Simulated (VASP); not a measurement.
# Li in VASP: a series of runs

The runs below take Li through single point, with PBE, HSE06, PBE0.

All numbers are computed with VASP 6.6.1; they aren't measurements. Logs are shortened: lines on timing, memory, paths and dates and some standing lists are left out, and cuts for length are marked.

## 1. The cell of the first run

The cell holds a single atom in a box, 1 atom: a = 14.000 Å, b = 14.400 Å, c = 14.800 Å, α = 90.00°, β = 90.00°, γ = 90.00°.

## 2. Single point, PBE, collinear spin

INCAR reads:

```
ALGO = Normal
EDIFF = 1E-6
ENCUT = 520
GGA = PE
ISIF = 2
ISMEAR = -1
ISPIN = 2
ISYM = 0
LASPH = T
LCHARG = F
LORBIT = 11
LREAL = F
LWAVE = F
MAGMOM = 0.999
NBANDS = 12
NELM = 150
PREC = Accurate
SIGMA = 0.01
```

KPOINTS reads:

```
k-points
0
Gamma
  1 1 1
```

POSCAR reads:

```
Li
1.0
   14.0000000000      0.0000000000      0.0000000000
    0.0000000000     14.4000000000      0.0000000000
    0.0000000000      0.0000000000     14.8000000000
Li
1
Direct
    0.5000000000      0.5000000000      0.5000000000
```

Potentials or basis: VASP PAW PBE potentials, release 64 (Li_sv).

Run with:

```sh
$ cat potpaw_PBE.64/Li_sv/POTCAR > POTCAR
$ mpirun -np 1 vasp_gam > vasp.out
```

OUTCAR:

```text
EDIFF = 1E-6
   ENCUT = 520
   GGA = PE
   ISIF = 2
   ISMEAR = -1
   ISPIN = 2
   ISYM = 0
   LASPH = T
   LORBIT = 11
   LREAL = F
   NELM = 150
   PREC = Accurate

 ion  position               nearest neighbor table
   1  0.500  0.500  0.500-

IMPORTANT INFORMATION: All symmetrisations will be switched off!
NOSYMM: (Re-)initialisation of all symmetry stuff for point group C_1.

----------------------------------------------------------------------------------------

                                     Primitive cell

  volume of cell :    2983.6800

  direct lattice vectors                    reciprocal lattice vectors
    14.000000000  0.000000000  0.000000000     0.071428571  0.000000000  0.000000000
     0.000000000 14.400000000  0.000000000     0.000000000  0.069444444  0.000000000
     0.000000000  0.000000000 14.800000000     0.000000000  0.000000000  0.067567568

  length of vectors
    14.000000000 14.400000000 14.800000000     0.071428571  0.069444444  0.067567568

  position of ions in fractional coordinates (direct lattice)
     0.500000000  0.500000000  0.500000000

  ion indices of the primitive-cell ions
   primitive index   ion index
                 1           1

----------------------------------------------------------------------------------------

 KPOINTS: k-points

Automatic generation of k-mesh.
 Grid dimensions read from file:
 generate k-points for:    1    1    1

 Generating k-lattice:

  Cartesian coordinates                     Fractional coordinates (reciprocal lattice)
     0.071428571  0.000000000  0.000000000     1.000000000  0.000000000  0.000000000
     0.000000000  0.069444444  0.000000000     0.000000000  1.000000000  0.000000000
     0.000000000  0.000000000  0.067567568     0.000000000  0.000000000  1.000000000

  Length of vectors
     0.071428571  0.069444444  0.067567568

  Shift w.r.t. Gamma in fractional coordinates (k-lattice)
     0.000000000  0.000000000  0.000000000

 Subroutine IBZKPT returns following result:
 ===========================================

 Found      1 irreducible k-points:

 Following reciprocal coordinates:
            Coordinates               Weight
  0.000000  0.000000  0.000000      1.000000
   k-points           NKPTS =      1   k-points in BZ     NKDIM =      1   number of bands    NBANDS=     12
   number of dos      NEDOS =    301   number of ions     NIONS =      1
   total plane-waves  NPLWV = ******
   dimension x,y,z NGX =   108 NGY =  108 NGZ =  112
   dimension x,y,z NGXF=   216 NGYF=  216 NGZF=  224
   ions per type =               1
   NGX,Y,Z   is equivalent  to a cutoff of  12.82, 12.47, 12.58 a.u.
   NGXF,Y,Z  is equivalent  to a cutoff of  25.65, 24.94, 25.16 a.u.
 SYSTEM =  unknown system
   PREC   = accura    normal or accurate (medium, high low for compatibility)
   ISTART =      0    job   : 0-new  1-cont  2-samecut
   ICHARG =      2    charge: 1-file 2-atom 10-const
   ISPIN  =      2    spin polarized calculation?
   LNONCOLLINEAR =      F non collinear calculations
   LSORBIT =      F    spin-orbit coupling
   LASPH  =      T    aspherical Exc in radial PAW
   ENCUT  =  520.0 eV  38.22 Ry    6.18 a.u.  26.03 26.77 27.52*2*pi/ulx,y,z
   NELM   =    150;   NELMIN=  2; NELMDL= -5     # of ELM steps
   EDIFF  = 0.1E-05   stopping-criterion for ELM
   LREAL  =      F    real-space projection
   EDIFFG = 0.1E-04   stopping-criterion for IOM
   NSW    =      0    number of steps for IOM
   IBRION =     -1    ionic relax: 0-MD 1-quasi-New 2-CG
   NFREE  =      0    steps in history (QN), initial steepest desc. (CG)
   ISIF   =      2    stress and relaxation
   ISYM   =      0    0-nonsym 1-usesym 2-fastsym
   POTIM  = 0.5000    time-step for ionic-motion
   TEBEG  =    0.0;   TEEND  =   0.0 temperature during run
   PSTRESS=    0.0 pullay stress
   NELECT =       3.0000    total number of electrons
   NUPDOWN=      -1.0000    fix difference up-down
   EMIN   =  10.00;   EMAX   =-10.00  energy-range for DOS
   EFERMI =   0.00;   METHOD = LEGACY
   ISMEAR =    -1;   SIGMA  =   0.01  broadening in eV -4-tet -1-fermi 0-gaus
   EFERMI_NEDOS =   21; number of points for ismear=-14 and -15
   IALGO  =     38    algorithm
   IMIX   =      4    mixing-type and parameters
     AMIX     =   0.40;   BMIX     =  1.00
     AMIX_MAG =   1.60;   BMIX_MAG =  1.00
  volume/ion in A,a.u.               =    2983.68     20134.87
  Fermi-wavevector in a.u.,A,eV,Ry     =   0.164008  0.309930  0.365977  0.026899
  Thomas-Fermi vector in A             =   0.863547
   LORBIT       =     11    0 simple, 1 ext, 2 COOP (PROOUT), +10 PAW based schemes
   GGA     = PE    functional components
   LHFCALC =     F    Hartree Fock is set to
   AEXX    =    0.0000 exact exchange contribution
   IVDW    =     0    specifies the selected vdW correction
   LEPSILON=     F    determine dielectric tensor
   LRPA    =     F    only Hartree local field effects (RPA)
 spin polarized calculation
  energy-cutoff  :      520.00
  volume of cell :     2983.68
 maximum number of plane-waves:     40220
 NGX is ok and might be reduce to   108

 number of electron       2.9999993 magnetization       1.0000002

 Free energy of the ion-electron system (eV)
  ---------------------------------------------------
  ext. energy  EPLUGINS =         0.00000000
  ---------------------------------------------------
  free energy    TOTEN  =        -0.29823124 eV

  energy without entropy =       -0.29823124  energy(sigma->0) =       -0.29823124

 E-fermi :  -2.8443     XC(G=0):  -0.2396

 val. band max:       -3.1754053116   @ k =   0.0000   0.0000   0.0000
 cond. band min:      -1.2987812732   @ k =   0.0000   0.0000   0.0000
 fundamental gap:      1.8766240384
 Fermi energy:        -2.8442635471

 spin component 1

 k-point     1 :       0.0000    0.0000    0.0000
  band No.  band energies     occupation
      1     -51.7122      1.00000
      2      -3.1754      1.00000
      3      -1.2988      0.00000
      4      -1.2976      0.00000
      5      -1.2961      0.00000
      6      -0.2645      0.00000
      7       0.2967      0.00000
      8       0.3076      0.00000
      9       0.4855      0.00000
     10       0.5232      0.00000
     11       0.5646      0.00000
     12       0.6458      0.00000
 Fermi energy:        -2.8442635471

 spin component 2

 k-point     1 :       0.0000    0.0000    0.0000
  band No.  band energies     occupation
      1     -51.4858      1.00000
      2      -0.0284      0.00000
      3       0.2765      0.00000
      4       0.7541      0.00000
      5       0.7567      0.00000
      6       0.7957      0.00000
      7       0.8099      0.00000
      8       0.8387      0.00000
      9       1.0683      0.00000
     10       1.4725      0.00000
     11       1.4788      0.00000
     12       1.4943      0.00000

------------------------ aborting loop because EDIFF is reached ----------------------------------------

  FORCE on cell =-STRESS in cart. coord.  units (eV):
  Direction    XX          YY          ZZ          XY          YZ          ZX
  --------------------------------------------------------------------------------------
  -------------------------------------------------------------------------------------
  Total       -0.0189385     -0.0172093     -0.0171340     -0.0000001      0.0000030      0.0000002
  in kB       -0.0101696     -0.0092410     -0.0092006     -0.0000001      0.0000016      0.0000001
  external PRESSURE =      -0.0095371 kB  Pullay stress =       0.0000000 kB

 VOLUME and BASIS-vectors are now :
 -----------------------------------------------------------------------------
  energy-cutoff  :      520.00
  volume of cell :     2983.68
      direct lattice vectors                 reciprocal lattice vectors
    14.000000000  0.000000000  0.000000000     0.071428571  0.000000000  0.000000000
     0.000000000 14.400000000  0.000000000     0.000000000  0.069444444  0.000000000
     0.000000000  0.000000000 14.800000000     0.000000000  0.000000000  0.067567568

 POSITION                                       TOTAL-FORCE (eV/Angst)
 -----------------------------------------------------------------------------------
      7.00000      7.20000      7.40000         0.000001      0.000006     -0.000002
 -----------------------------------------------------------------------------------
    total drift:                                0.000001      0.000006     -0.000002

  FREE ENERGIE OF THE ION-ELECTRON SYSTEM (eV)
  ---------------------------------------------------
  free  energy   TOTEN  =        -0.2982312354 eV

  energy  without entropy=       -0.2982312354  energy(sigma->0) =       -0.29823124

 total charge

# of ion       s       p       d       tot
------------------------------------------
    1        2.037   0.000   0.000   2.037

 magnetization (x)

# of ion       s       p       d       tot
------------------------------------------
    1        0.057   0.000   0.000   0.057
```

Run time: 8.1 min. Hardware: 1 thread of Intel Xeon Platinum 8124M at 3.00GHz (Skylake/Cascade Lake), shared host; peak memory 2.8 GiB.

What came out:

- Free energy: -0.2982 eV
- Band gap on the k mesh: 1.88 eV
- Net moment: 1.00 μB per cell
- Site moments: Li +0.06 μB
- Valence electrons inside the program's atomic spheres: Li 2.04

Caveat: the cutoff is under 1.25 times the usual one of these potentials, so pressure, stress and relaxed cells hold a basis-set (Pulay) error.

## 3. Single point, HSE06, collinear spin

POSCAR is that of step 2.

INCAR.step1 reads:

```
SYSTEM = Li
  ALGO = Normal
  EDIFF = 1E-5
  ENCUT = 520
  GGA = PE
  ISIF = 2
  ISMEAR = -1
  ISPIN = 2
  ISYM = 0
  LASPH = .TRUE.
  LCHARG = .FALSE.
  LORBIT = 11
  LREAL = .FALSE.
  LWAVE = .TRUE.
  MAGMOM = 0.999
  NBANDS = 12
  NELM = 150
  PREC = Accurate
  SIGMA = 0.01
```

INCAR.step2 reads:

```
SYSTEM = Li
  ALGO = Normal
  EDIFF = 1E-6
  ENCUT = 520
  GGA = PE
  HFSCREEN = 0.2079
  ISIF = 2
  ISMEAR = -1
  ISPIN = 2
  ISTART = 1
  ISYM = 0
  LASPH = .TRUE.
  LCHARG = .FALSE.
  LHFCALC = .TRUE.
  LORBIT = 11
  LREAL = .FALSE.
  LWAVE = .FALSE.
  MAGMOM = 0.999
  NBANDS = 12
  NELM = 150
  PREC = Accurate
  PRECFOCK = Normal
  SIGMA = 0.01
```

KPOINTS reads:

```
k-points
0
G
  1 1 1
  0 0 0
```

Potentials or basis: VASP PAW PBE potentials, release 64 (Li_sv).

Run with:

```sh
$ cat potpaw_PBE.64/Li_sv/POTCAR > POTCAR
$ cp INCAR.step1 INCAR
$ mpirun -np 1 vasp_gam > vasp.out
$ cp INCAR.step2 INCAR
$ mpirun -np 1 vasp_gam > vasp.out
```

It took 20 min on 1 thread of Intel Xeon Platinum 8124M at 3.00GHz (Skylake/Cascade Lake), shared host; peak memory 2.8 GiB.

It converged, with:

| Item | Value |
| --- | --- |
| Free energy | -0.4175 eV |
| Band gap on the k mesh | 2.31 eV |
| Net moment | 1.00 μB per cell |
| Site moments | Li +0.05 μB |
| Valence electrons inside the program's atomic spheres | Li 2.04 |

Levels at points of the mesh, in eV from the valence-band top:
Spin up:
| k point | band 1 | band 2 | band 3 | band 4 | band 5 |
| --- | --- | --- | --- | --- | --- |
| (0.00, 0.00, 0.00) | -52.01 | 0.00 | 2.31 | 2.31 | 2.31 |
Spin down:
```csv
k point,band 1,band 2,band 3,band 4,band 5,band 6
"(0.00, 0.00, 0.00)",-51.73,3.13,3.64,4.12,4.16,4.17
```

Caveat: the cutoff is under 1.25 times the usual one of these potentials, so pressure, stress and relaxed cells hold a basis-set (Pulay) error; the PAW data sets were made with another functional, which shifts forces and pressure a little.

## 4. Single point, PBE0, collinear spin

POSCAR is that of step 3.

INCAR.step1 reads:

```
ALGO     = Normal         # electronic algorithm
EDIFF    = 1E-5           # SCF threshold, eV
ENCUT    = 520            # plane-wave cutoff, eV
GGA      = PE             # functional
ISIF     = 2              # what is computed and relaxed
ISMEAR   = -1             # smearing method
ISPIN    = 2              # spin polarisation
ISYM     = 0            
LASPH    = T              # aspherical terms in the spheres
LCHARG   = F              # write CHGCAR
LORBIT   = 11             # projections on sites
LREAL    = F              # projectors in reciprocal space
LWAVE    = T              # write WAVECAR
MAGMOM   = 0.999          # initial moments
NBANDS   = 12             # bands
NELM     = 150            # most SCF steps
PREC     = Accurate       # precision mode
SIGMA    = 0.01           # smearing width, eV
```

INCAR.step2 reads:

```
AEXX     = 0.25           # exact-exchange fraction
ALGO     = Normal         # electronic algorithm
EDIFF    = 1E-7           # SCF threshold, eV
ENCUT    = 520            # plane-wave cutoff, eV
GGA      = PE             # functional
ISIF     = 2              # what is computed and relaxed
ISMEAR   = -1             # smearing method
ISPIN    = 2              # spin polarisation
ISTART   = 1            
ISYM     = 0            
LASPH    = T              # aspherical terms in the spheres
LCHARG   = F              # write CHGCAR
LHFCALC  = T              # exact exchange
LORBIT   = 11             # projections on sites
LREAL    = F              # projectors in reciprocal space
LWAVE    = F              # write WAVECAR
MAGMOM   = 0.999          # initial moments
NBANDS   = 12             # bands
NELM     = 150            # most SCF steps
PREC     = Accurate       # precision mode
PRECFOCK = Normal       
SIGMA    = 0.01           # smearing width, eV
```

KPOINTS reads:

```
k-points
0
Gamma
  1 1 1
```

Potentials or basis: VASP PAW PBE potentials, release 64 (Li_sv).

Run with:

```sh
$ cat potpaw_PBE.64/Li_sv/POTCAR > POTCAR
$ cp INCAR.step1 INCAR
$ mpirun -np 1 vasp_gam > vasp.out
$ cp INCAR.step2 INCAR
$ mpirun -np 1 vasp_gam > vasp.out
```

OUTCAR:

```text
AEXX = 0.25
   EDIFF = 1E-7
   ENCUT = 520
   GGA = PE
   ISIF = 2
   ISMEAR = -1
   ISPIN = 2
   ISTART = 1
   ISYM = 0
   LASPH = T
   LHFCALC = T
   LORBIT = 11
   LREAL = F
   NELM = 150
   PREC = Accurate
   PRECFOCK = Normal

 ion  position               nearest neighbor table
   1  0.500  0.500  0.500-

IMPORTANT INFORMATION: All symmetrisations will be switched off!
NOSYMM: (Re-)initialisation of all symmetry stuff for point group C_1.
[... 171 lines left out ...]
  --------------------------------------------------------------------------------------
  -------------------------------------------------------------------------------------
  Total       -0.0259198     -0.0243942     -0.0242740      0.0000000     -0.0000000     -0.0000000
  in kB       -0.0139184     -0.0130992     -0.0130347      0.0000000     -0.0000000     -0.0000000
  external PRESSURE =      -0.0133508 kB  Pullay stress =       0.0000000 kB

 VOLUME and BASIS-vectors are now :
 -----------------------------------------------------------------------------
  energy-cutoff  :      520.00
  volume of cell :     2983.68
      direct lattice vectors                 reciprocal lattice vectors
    14.000000000  0.000000000  0.000000000     0.071428571  0.000000000  0.000000000
     0.000000000 14.400000000  0.000000000     0.000000000  0.069444444  0.000000000
     0.000000000  0.000000000 14.800000000     0.000000000  0.000000000  0.067567568

 POSITION                                       TOTAL-FORCE (eV/Angst)
 -----------------------------------------------------------------------------------
      7.00000      7.20000      7.40000        -0.000000      0.000000     -0.000000
 -----------------------------------------------------------------------------------
    total drift:                               -0.000000      0.000000     -0.000000

  FREE ENERGIE OF THE ION-ELECTRON SYSTEM (eV)
  ---------------------------------------------------
  free  energy   TOTEN  =        -0.6102413408 eV

  energy  without entropy=       -0.6102413408  energy(sigma->0) =       -0.61024134

 total charge

# of ion       s       p       d       tot
------------------------------------------
    1        2.035   0.000   0.000   2.035

 magnetization (x)

# of ion       s       p       d       tot
------------------------------------------
    1        0.053  -0.000   0.000   0.053
```

OSZICAR.step1:

```text
N       E                     dE             d eps       ncg     rms          rms(c)
DAV:   1     0.714076203093E+01    0.71408E+01   -0.11259E+03    48   0.701E+01
DAV:   2     0.282679338375E+01   -0.43140E+01   -0.42556E+01    80   0.246E+01
[... 16 lines left out ...]
DAV:  19    -0.297680228478E+00   -0.41106E-03   -0.18345E-05    60   0.150E-02    0.718E-04
DAV:  20    -0.297996633395E+00   -0.31640E-03   -0.12129E-05    52   0.144E-02    0.103E-03
DAV:  21    -0.298135756646E+00   -0.13912E-03   -0.63120E-06    60   0.934E-03    0.433E-04
DAV:  22    -0.298172692217E+00   -0.36936E-04   -0.39013E-06    60   0.678E-03    0.367E-04
DAV:  23    -0.298213445974E+00   -0.40754E-04   -0.49605E-07    52   0.255E-03    0.836E-05
DAV:  24    -0.298223378624E+00   -0.99327E-05   -0.36939E-07    56   0.225E-03
   1 F= -.29822338E+00 E0= -.29822338E+00  d E =-.158011E-13  mag=     1.0000
```

Run time: 26 min. Hardware: 1 thread of Intel Xeon Platinum 8124M at 3.00GHz (Skylake/Cascade Lake), shared host; peak memory 2.8 GiB.

Results:

| Quantity | Value |
| --- | --- |
| Free energy | -0.6102 eV |
| Band gap on the k mesh | 3.03 eV |
| Net moment | 1.00 μB per cell |
| Site moments | Li +0.05 μB |
| Valence electrons inside the program's atomic spheres | Li 2.04 |

Caveat: the cutoff is under 1.25 times the usual one of these potentials, so pressure, stress and relaxed cells hold a basis-set (Pulay) error; the PAW data sets were made with another functional, which shifts forces and pressure a little.

## 5. The runs side by side

| level | grid for exact exchange (PRECFOCK) | share of exact exchange | screening parameter | gap on the mesh (eV) | moment (μB) |
| --- | --- | --- | --- | --- | --- |
| PBE | - | - | - | 1.88 | 1.00 |
| HSE06 | Normal | 0.25 | 0.2079 1/Å | 2.31 | 1.00 |
| PBE0 | Normal | 0.25 | - | 3.03 | 1.00 |

Alike in all rows: task single point; potentials or basis VASP PAW PBE potentials, release 64 (Li_sv); spin collinear; cell as given; k mesh 1 × 1 × 1; cutoff (eV) 520; smearing fermi-dirac 0.01 eV.

On the cell as given the gap runs from 1.88 eV (PBE) to 3.03 eV (PBE0).

Caveats: the cutoff is under 1.25 times the usual one of these potentials, so pressure, stress and relaxed cells hold a basis-set (Pulay) error; the PAW data sets were made with another functional, which shifts forces and pressure a little (at least some runs).

Absolute energies hang on the potentials; compare differences alone.
